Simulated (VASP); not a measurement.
Wanted: the native input for a VASP 6.6.1 run.

```
Task                   : single point
Functional             : PBE
Potentials or basis    : VASP PAW PBE potentials, release 64 (Al)
Cutoff                 : 520 eV
k mesh                 : 9 × 8 × 1
Occupations            : gaussian, width 0.1 eV
Spin                   : no spin polarisation
Dipole correction      : yes
Further INCAR settings : ALGO = Normal; EDIFF = 1e-07; NBANDS = 32; ISYM = 0
```

The structure of Al lies in POSCAR:

```
Al
1.0
    4.0406222370      0.0000000000      0.0000000000
   -2.0203111185      4.5175529967      0.0000000000
    0.0000000000      0.0000000000     25.8421271921
Al
13
Direct
    0.7000000000      0.4000000000      0.2902237863
    0.4000000000      0.8000000000      0.3251864886
    0.1000000000      0.2000000000      0.3601491909
    0.8000000000      0.6000000000      0.3951118932
    0.5000000000      0.0000000000      0.4300745954
    0.2000000000      0.4000000000      0.4650372977
    0.9000000000      0.8000000000      0.5000000000
    0.6000000000      0.2000000000      0.5349627023
    0.3000000000      0.6000000000      0.5699254046
    0.0000000000      0.0000000000      0.6048881068
    0.7000000000      0.4000000000      0.6398508091
    0.4000000000      0.8000000000      0.6748135114
    0.1000000000      0.2000000000      0.7097762137
```

The input as run:

INCAR

```
PREC = Accurate
ENCUT = 520
EDIFF = 1E-7
ISMEAR = 0
SIGMA = 0.1
LREAL = False
LASPH = True
NELM = 80
ALGO = Normal
ISIF = 2
LWAVE = False
LCHARG = False
LDIPOL = True
IDIPOL = 3
DIPOL = 0.5 0.5 0.500
GGA = PE
ISYM = 0
NBANDS = 32
```

KPOINTS

```
regular mesh
0
Gamma
  9 8 1
```

Potentials or basis: VASP PAW PBE potentials, release 64 (Al).

The run is started by

```console
$ cat potpaw_PBE.64/Al/POTCAR > POTCAR
$ mpirun -np 1 vasp_std > vasp.out
```

Results of the run:

- Largest force: 0.318 eV/Å
- Band gap on the k mesh: zero (an odd number of electrons rules out a gap without spin polarisation)

Wall time 12 min on 1 thread of Intel(R) Xeon(R) 6975P-C (Granite Rapids), on a shared host, peak memory 0.73 GiB.
